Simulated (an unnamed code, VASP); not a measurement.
Two plane-wave programs on Re

```
Re
1.0
     2.82027    0.00000    0.00000
    -1.41013    2.44242    0.00000
     0.00000    0.00000    4.55943
Re
2
Direct
  0.33333 0.66667 0.25000
  0.66667 0.33333 0.75000
```

Change from the starting cell: volume scaled by 1.05, PAW files.

Alike in both runs: task electric field gradients; functional PBE; k mesh 14 × 14 × 8; occupations fermi-dirac, width 0.08 eV; no spin polarisation.

|  | VASP | unnamed code |
| --- | --- | --- |
| version | VASP 6.6.1 | unnamed code |
| potentials or method | VASP PAW PBE potentials, release 64 (Re) | PAW with the unnamed code's default frozen-core files, scalar-relativistic |
| plane-wave cutoff (eV) | 520 | 420 |
| valence electrons in the cell | 14 | 30 |

```tsv
	VASP	unnamed code	unnamed code less VASP
pressure (GPa)	-16.7	-15.9	+0.75
traceless stress, the component that is largest in VASP (GPa)	-0.24	-0.11	+0.124
size of Vzz on the site where it differs most (V/Å²)	65.0	58.9	-6.13
```

VASP's potentials hold 14 valence electrons a cell and the unnamed code's 30, so a difference there can come from the potentials and not from the codes.

Spin-orbit coupling is off throughout.

Run times:

- unnamed code: 4.6 s of wall time on 1 thread of an Arm Neoverse V1, started by `dft run input.yaml --threads 1 --pin off --max-ram 2048MiB --backend cpu --events-out ev --progress --plain --runs-dir out`.

Each time is that of a single run on a host shared with other jobs, which can slow it. A time includes anything else that the run computed. The unnamed code was a development build. These times show the scale of the cost.
